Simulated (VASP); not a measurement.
**HC20: single point with PBE+D3(BJ)**

The system is HC20, a slab with vacuum.

```
C H
1.0
     4.92920    0.00000    0.00000
     0.00000    6.80541    0.00000
     0.00000    0.00000   22.23466
C H
20 1
Cartesian
  1.5393 1.7014 4.0000
  4.0039 1.7014 4.0000
  0.3069 1.7014 4.7117
  2.7715 1.7014 4.7117
  0.9227 5.1040 5.0675
  3.3873 5.1040 5.0675
  2.1549 5.1040 5.7792
  4.6195 5.1040 5.7792
  0.3061 1.7014 6.1349
  2.7708 1.7014 6.1349
  1.5381 1.7014 6.8283
  4.0027 1.7014 6.8283
  2.1546 5.1040 7.3582
  4.6192 5.1040 7.3582
  0.9201 5.1040 7.9278
  3.3847 5.1040 7.9278
  1.5377 1.7015 8.3169
  4.0023 1.7015 8.3169
  0.3064 1.7015 8.9347
  2.7710 1.7015 8.9347
  0.3064 1.7015 11.4347
```

* Program: VASP 6.6.1
* Task: single point
* Functional: PBE
* Dispersion: D3(BJ)
* Potentials or basis: VASP PAW PBE potentials, release 64 (C, H)
* Cutoff: 520 eV
* k mesh: 6 × 4 × 1
* Occupations: gaussian, width 0.1 eV
* Spin: no spin polarisation

The largest force is 3.831 eV/Å, the band gap on the k mesh is zero (an odd number of electrons rules out a gap without spin polarisation) and the dispersion energy per atom is -0.104 eV.

Forces in eV/Å, atoms in the order of the input:
```
C    0.121  0.000  2.083
C   -0.212  0.000  2.084
C    0.042  0.000 -3.831
C    0.040  0.000 -3.060
C    0.073  0.000  3.205
C    0.081  0.000  3.210
C   -0.086  0.000 -3.202
C   -0.072  0.000 -3.205
C    0.007  0.000  1.345
C    0.007  0.000  1.119
C    0.021  0.000  0.386
C   -0.027  0.000  0.382
C    0.009  0.000  0.015
C    0.018  0.000  0.027
C   -0.018  0.000 -0.008
C   -0.019  0.000  0.014
C    0.378  0.000 -0.530
C   -0.339  0.000 -0.526
C   -0.017  0.000  2.043
C   -0.009  0.000  0.520
H    0.001  0.000 -2.073
```

Levels at points of the mesh, in eV from the Fermi level:
```
           k point  band 38  band 39  band 40  band 41  band 42  band 43
(0.00, 0.00, 0.00)    -0.42    -0.33     0.06     0.10     0.21     0.59
(0.50, 0.00, 0.00)    -0.80    -0.79    -0.09    -0.06     0.04     0.58
(0.00, 0.50, 0.00)    -0.43    -0.33     0.07     0.09     0.27     0.51
(0.50, 0.50, 0.00)    -0.74    -0.74    -0.08    -0.05     0.04     0.63
```

Wall time 16 min on 1 thread of Intel(R) Xeon(R) 6975P-C (Granite Rapids) (shared host), peak memory 0.9 GiB.

Caveat: an odd number of electrons without spin polarisation forces a metal; a magnetic or distorted state may lie lower.
